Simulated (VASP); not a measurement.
# BP (F-43m) in VASP: a series of runs

Aim: see how the results for BP move with the level of theory and the settings. Levels: PBE, PBE-based screened hybrid with 40 % exact exchange. Tasks: single point.

All numbers are computed with VASP 6.6.1; they aren't measurements. Logs are shortened: lines on timing, memory, paths and dates and some standing lists are left out, and cuts for length are marked.

### Step 1. The cell of the first run

It takes space group F-43m (No. 216, cubic). Conventional cell: a = 4.537 Å, b = 4.537 Å, c = 4.537 Å, α = 90.00°, β = 90.00°, γ = 90.00°. B (site symmetry -43m) has 4 P at 1.96 Å within 2.6 Å. P (site symmetry -43m) has 4 B at 1.96 Å within 2.6 Å.

### Step 2. Single point, PBE

Input file INCAR:

```
ALGO = Normal
EDIFF = 1E-6
ENCUT = 500
GGA = PE
GGA_COMPAT = F
ISIF = 2
ISMEAR = 0
LASPH = T
LCHARG = F
LREAL = F
LWAVE = F
NBANDS = 11
NELM = 120
PREC = Accurate
SIGMA = 0.01
```

Input file KPOINTS:

```
k-points
0
Gamma
  3 3 3
```

Input file POSCAR:

```
BP
1.0
    0.0000000000      2.2683155501      2.2683155501
    2.2683155501      0.0000000000      2.2683155501
    2.2683155501      2.2683155501      0.0000000000
B P
1 1
Direct
    0.0000000000      0.0000000000      0.0000000000
    0.2500000000      0.2500000000      0.2500000000
```

Potentials or basis: VASP PAW PBE potentials, release 64 (B, P).

Launch:

```sh
$ cat potpaw_PBE.64/B/POTCAR potpaw_PBE.64/P/POTCAR > POTCAR
$ mpirun -np 1 vasp_std > vasp.out
```

OUTCAR:

```text
EDIFF = 1E-6
   ENCUT = 500
   GGA = PE
   ISIF = 2
   ISMEAR = 0
   LASPH = T
   LREAL = F
   NELM = 120
   PREC = Accurate

 ion  position               nearest neighbor table
   1  0.000  0.000  0.000-   2 1.96   2 1.96   2 1.96   2 1.96
   2  0.250  0.250  0.250-   1 1.96   1 1.96   1 1.96   1 1.96

  LATTYP: Found a face centered cubic cell.
 ALAT       =     4.5366311002

  Lattice vectors:

 A1 = (   0.0000000000,   2.2683155501,   2.2683155501)
 A2 = (   2.2683155501,   0.0000000000,   2.2683155501)
 A3 = (   2.2683155501,   2.2683155501,   0.0000000000)

Analysis of symmetry for initial positions (statically):
=====================================================================
 Subroutine PRICEL returns:
 Original cell was already a primitive cell.

 Routine SETGRP: Setting up the symmetry group for a
 face centered cubic supercell.

 Subroutine GETGRP returns: Found 24 space group operations
 (whereof 24 operations were pure point group operations)
 out of a pool of 48 trial point group operations.

The static configuration has the point symmetry T_d .

Analysis of symmetry for dynamics (positions and initial velocities):
=====================================================================
 Subroutine PRICEL returns:
 Original cell was already a primitive cell.

 Routine SETGRP: Setting up the symmetry group for a
 face centered cubic supercell.

 Subroutine GETGRP returns: Found 24 space group operations
 (whereof 24 operations were pure point group operations)
 out of a pool of 48 trial point group operations.

The dynamic configuration has the point symmetry T_d .

 Subroutine INISYM returns: Found 24 space group operations
 (whereof 24 operations are pure point group operations),
 and found     1 'primitive' translations

----------------------------------------------------------------------------------------

                                     Primitive cell

  volume of cell :      23.3421

  direct lattice vectors                    reciprocal lattice vectors
     0.000000000  2.268315550  2.268315550    -0.220427885  0.220427885  0.220427885
     2.268315550  0.000000000  2.268315550     0.220427885 -0.220427885  0.220427885
     2.268315550  2.268315550  0.000000000     0.220427885  0.220427885 -0.220427885

  length of vectors
     3.207882615  3.207882615  3.207882615     0.381792297  0.381792297  0.381792297

  position of ions in fractional coordinates (direct lattice)
     0.000000000  0.000000000  0.000000000
     0.250000000  0.250000000  0.250000000
[... 64 lines left out ...]
   POTIM  = 0.5000    time-step for ionic-motion
   TEBEG  =    0.0;   TEEND  =   0.0 temperature during run
   PSTRESS=    0.0 pullay stress
   NELECT =       8.0000    total number of electrons
   NUPDOWN=      -1.0000    fix difference up-down
   EMIN   =  10.00;   EMAX   =-10.00  energy-range for DOS
   EFERMI =   0.00;   METHOD = LEGACY
   ISMEAR =     0;   SIGMA  =   0.01  broadening in eV -4-tet -1-fermi 0-gaus
   EFERMI_NEDOS =   21; number of points for ismear=-14 and -15
   IALGO  =     38    algorithm
   IMIX   =      4    mixing-type and parameters
     AMIX     =   0.40;   BMIX     =  1.00
     AMIX_MAG =   1.60;   BMIX_MAG =  1.00
  volume/ion in A,a.u.               =      11.67        78.76
  Fermi-wavevector in a.u.,A,eV,Ry     =   1.145666  2.164995 17.858335  1.312551
  Thomas-Fermi vector in A             =   2.282353
   LORBIT       =      0    0 simple, 1 ext, 2 COOP (PROOUT), +10 PAW based schemes
   GGA     = PE    functional components
   LHFCALC =     F    Hartree Fock is set to
   AEXX    =    0.0000 exact exchange contribution
   IVDW    =     0    specifies the selected vdW correction
   LEPSILON=     F    determine dielectric tensor
   LRPA    =     F    only Hartree local field effects (RPA)
 non-spin polarized calculation
 Gauss-broadening in eV      SIGMA  =   0.01
  energy-cutoff  :      500.00
  volume of cell :       23.34
 maximum number of plane-waves:       609
   NGX = 11   NGY = 11   NGZ = 11

 number of electron       8.0000000 magnetization

 Free energy of the ion-electron system (eV)
  ---------------------------------------------------
  ext. energy  EPLUGINS =         0.00000000
  ---------------------------------------------------
  free energy    TOTEN  =       -12.30319752 eV

  energy without entropy =      -12.30319752  energy(sigma->0) =      -12.30319752

 E-fermi :   7.6623     XC(G=0): -10.8581

 val. band max:        7.5556706592   @ k =   0.0000   0.0000   0.0000
 cond. band min:       8.8864106943   @ k =   0.3333   0.3333   0.0000
 fundamental gap:      1.3307400352
 Fermi energy:         7.6623082130

 k-point     1 :       0.0000    0.0000    0.0000
  band No.  band energies     occupation
      1      -7.9516      2.00000
      2       7.5557      2.00000
      3       7.5557      2.00000
      4       7.5557      2.00000
      5      10.9081      0.00000
      6      10.9081      0.00000
      7      10.9081      0.00000
      8      14.9472      0.00000
      9      19.0423      0.00000
     10      19.6160      0.00000
     11      19.6160      0.00000
[... 29 lines left out ...]
 k-point     4 :      -0.3333    0.3333    0.0000
  band No.  band energies     occupation
      1      -3.5155      2.00000
      2      -0.3034      2.00000
      3       1.1761      2.00000
      4       4.4748      2.00000
      5      10.1453      0.00000
      6      15.7641      0.00000
      7      16.0707      0.00000
      8      17.3236      0.00000
      9      17.9513      0.00000
     10      19.2608      0.00000
     11      26.2207      0.00000

------------------------ aborting loop because EDIFF is reached ----------------------------------------

  FORCE on cell =-STRESS in cart. coord.  units (eV):
  Direction    XX          YY          ZZ          XY          YZ          ZX
  --------------------------------------------------------------------------------------
  -------------------------------------------------------------------------------------
  Total        0.6829048      0.6829048      0.6829048      0.0000000      0.0000000      0.0000000
  in kB       46.8738172     46.8738172     46.8738172      0.0000000      0.0000000      0.0000000
  external PRESSURE =      46.8738172 kB  Pullay stress =       0.0000000 kB

 VOLUME and BASIS-vectors are now :
 -----------------------------------------------------------------------------
  energy-cutoff  :      500.00
  volume of cell :       23.34
      direct lattice vectors                 reciprocal lattice vectors
     0.000000000  2.268315550  2.268315550    -0.220427885  0.220427885  0.220427885
     2.268315550  0.000000000  2.268315550     0.220427885 -0.220427885  0.220427885
     2.268315550  2.268315550  0.000000000     0.220427885  0.220427885 -0.220427885

 POSITION                                       TOTAL-FORCE (eV/Angst)
 -----------------------------------------------------------------------------------
      0.00000      0.00000      0.00000         0.000000      0.000000      0.000000
      1.13416      1.13416      1.13416        -0.000000     -0.000000     -0.000000
 -----------------------------------------------------------------------------------
    total drift:                                0.000000      0.000000      0.000000

  FREE ENERGIE OF THE ION-ELECTRON SYSTEM (eV)
  ---------------------------------------------------
  free  energy   TOTEN  =       -12.3031975204 eV

  energy  without entropy=      -12.3031975204  energy(sigma->0) =      -12.30319752
```

stdout:

```text
POSCAR found type information on POSCAR B P
 POSCAR found :  2 types and       2 ions
 scaLAPACK will be used
 LDA part: xc-table for (Slater+PW92), standard interpolation
 POSCAR, INCAR and KPOINTS ok, starting setup
 FFT: planning ... GRIDC
 FFT: planning ... GRID_SOFT
 FFT: planning ... GRID
 WAVECAR not read
 entering main loop
```

It took 2.5 s on 1 thread of AMD EPYC 7R43 (Zen 3), shared host; peak memory 0.09 GiB.

Results:

```yaml
Free_energy: -12.3032 eV
Pressure: 4.7 GPa
Band_gap_on_the_k_mesh: 1.33 eV (least direct gap 3.35 eV)
```

Caveat: the k points lie up to 0.80 Å⁻¹ apart; an odd mesh through Γ misses points on the zone boundary, where band edges can lie. PBE gaps usually lie below the measured ones, often by a third to a half.

### Step 3. Single point, PBE-based screened hybrid with 40 % exact exchange

POSCAR is that of step 2.

Input file INCAR.step1:

```
SYSTEM = BP
  PREC = Accurate
  ENCUT = 420
  EDIFF = 1E-5
  ISMEAR = 0
  SIGMA = 0.01
  LREAL = .False.
  LASPH = .True.
  NELM = 120
  ALGO = Normal
  ISIF = 2
  LWAVE = .True.
  LCHARG = .False.
  GGA = PE
  NBANDS = 11
  GGA_COMPAT = .False.
```

Input file INCAR.step2:

```
SYSTEM = BP
  PREC = Accurate
  ENCUT = 420
  EDIFF = 1E-6
  ISMEAR = 0
  SIGMA = 0.01
  LREAL = .False.
  LASPH = .True.
  NELM = 120
  ALGO = Normal
  ISIF = 2
  LWAVE = .False.
  LCHARG = .False.
  GGA = PE
  LHFCALC = .True.
  AEXX = 0.4
  HFSCREEN = 0.2078
  PRECFOCK = Normal
  ISTART = 1
  NBANDS = 11
  GGA_COMPAT = .False.
```

Input file KPOINTS:

```
Automatic mesh
0
Gamma
  4 4 4
  0 0 0
```

Potentials or basis: VASP PAW PBE potentials, release 64 (B, P).

Launch:

```sh
$ cat potpaw_PBE.64/B/POTCAR potpaw_PBE.64/P/POTCAR > POTCAR
$ cp INCAR.step1 INCAR
$ mpirun -np 1 vasp_std > vasp.out
$ cp INCAR.step2 INCAR
$ mpirun -np 1 vasp_std > vasp.out
```

OUTCAR:

```text
SYSTEM = BP
   PREC = Accurate
   ENCUT = 420
   EDIFF = 1E-6
   ISMEAR = 0
   LREAL = .False.
   LASPH = .True.
   NELM = 120
   ISIF = 2
   GGA = PE
   LHFCALC = .True.
   AEXX = 0.4
   HFSCREEN = 0.2078
   PRECFOCK = Normal
   ISTART = 1

 ion  position               nearest neighbor table
   1  0.000  0.000  0.000-   2 1.96   2 1.96   2 1.96   2 1.96
   2  0.250  0.250  0.250-   1 1.96   1 1.96   1 1.96   1 1.96

  LATTYP: Found a face centered cubic cell.
 ALAT       =     4.5366311002

  Lattice vectors:

 A1 = (   0.0000000000,   2.2683155501,   2.2683155501)
 A2 = (   2.2683155501,   0.0000000000,   2.2683155501)
 A3 = (   2.2683155501,   2.2683155501,   0.0000000000)

Analysis of symmetry for initial positions (statically):
=====================================================================
 Subroutine PRICEL returns:
 Original cell was already a primitive cell.

 Routine SETGRP: Setting up the symmetry group for a
 face centered cubic supercell.

 Subroutine GETGRP returns: Found 24 space group operations
[... 164 lines left out ...]
 k-point     1 :       0.0000    0.0000    0.0000
  band No.  band energies     occupation
      1     -11.2887      2.00000
      2       6.7182      2.00000
      3       6.7182      2.00000
      4       6.7182      2.00000
      5      11.7098      0.00000
      6      11.7098      0.00000
      7      11.7098      0.00000
      8      16.3187      0.00000
      9      20.0505      0.00000
     10      21.0205      0.00000
     11      21.0205      0.00000
[... 85 lines left out ...]
 k-point     8 :      -0.2500    0.5000    0.2500
  band No.  band energies     occupation
      1      -5.2580      2.00000
      2      -2.7995      2.00000
      3       0.2842      2.00000
      4       0.5117      2.00000
      5      13.7093      0.00000
      6      15.1397      0.00000
      7      16.0945      0.00000
      8      16.2802      0.00000
      9      22.2598      0.00000
     10      25.7273      0.00000
     11      25.8903      0.00000

------------------------ aborting loop because EDIFF is reached ----------------------------------------

  FORCE on cell =-STRESS in cart. coord.  units (eV):
  Direction    XX          YY          ZZ          XY          YZ          ZX
  --------------------------------------------------------------------------------------
  -------------------------------------------------------------------------------------
  Total       -0.3887078     -0.3887078     -0.3887078     -0.0000000     -0.0000000      0.0000000
  in kB      -26.6804680    -26.6804680    -26.6804680     -0.0000000     -0.0000000      0.0000000
  external PRESSURE =     -26.6804680 kB  Pullay stress =       0.0000000 kB

 VOLUME and BASIS-vectors are now :
 -----------------------------------------------------------------------------
  energy-cutoff  :      420.00
  volume of cell :       23.34
      direct lattice vectors                 reciprocal lattice vectors
     0.000000000  2.268315550  2.268315550    -0.220427885  0.220427885  0.220427885
     2.268315550  0.000000000  2.268315550     0.220427885 -0.220427885  0.220427885
     2.268315550  2.268315550  0.000000000     0.220427885  0.220427885 -0.220427885

 POSITION                                       TOTAL-FORCE (eV/Angst)
 -----------------------------------------------------------------------------------
      0.00000      0.00000      0.00000         0.000000     -0.000000     -0.000000
      1.13416      1.13416      1.13416        -0.000000      0.000000      0.000000
 -----------------------------------------------------------------------------------
    total drift:                               -0.000001     -0.000001     -0.000001

  FREE ENERGIE OF THE ION-ELECTRON SYSTEM (eV)
  ---------------------------------------------------
  free  energy   TOTEN  =       -15.8551604839 eV

  energy  without entropy=      -15.8551604839  energy(sigma->0) =      -15.85516048
```

Wall time 72 s (1 thread of AMD EPYC 7R43 (Zen 3), shared host); peak memory 0.2 GiB.

Results:

| Quantity | Value |
| --- | --- |
| Free energy | -15.8552 eV |
| Pressure | -2.7 GPa |
| Band gap on the k mesh | 2.59 eV (least direct gap 4.99 eV) |

Caveat: the k points lie up to 0.60 Å⁻¹ apart; the PAW data sets were made with another functional, which shifts forces and pressure a little.
